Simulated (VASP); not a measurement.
Pd, 1 atom in the cell. Symmetry: Fm-3m, No. 225, cubic system. The conventional cell has a = 3.846 Å, b = 3.846 Å, c = 3.846 Å, α = 90.00°, β = 90.00°, γ = 90.00°. Within 3.6 Å of Pd (site symmetry m-3m) lie 12 Pd at 2.72 Å. 

```yaml
Program: VASP 6.6.1
Task: single point
Functional: LDA
Potentials_or_basis: VASP PAW LDA potentials, release 64 (Pd)
Cutoff: 500 eV
k_mesh: 8 × 8 × 8
Occupations: gaussian, width 0.1 eV
Spin: no spin polarisation
Dipole_correction: no
Further_INCAR_settings: ALGO = Normal; EDIFF = 1e-06; NBANDS = 11
```

Potentials or basis: VASP PAW LDA potentials, release 64 (Pd).

Command:

```sh
$ cat potpaw_LDA.64/Pd/POTCAR > POTCAR
$ mpirun -np 1 vasp_std > vasp.out
```

Hardware: 1 thread of Intel Xeon 8481C, with other jobs on the host.

Q: Estimate the wall time of this run.

A: It took 4.1 s on 1 thread of Intel Xeon 8481C, with other jobs on the host, peak memory 0.12 GiB. Counts: scf iterations 11, k points 29.
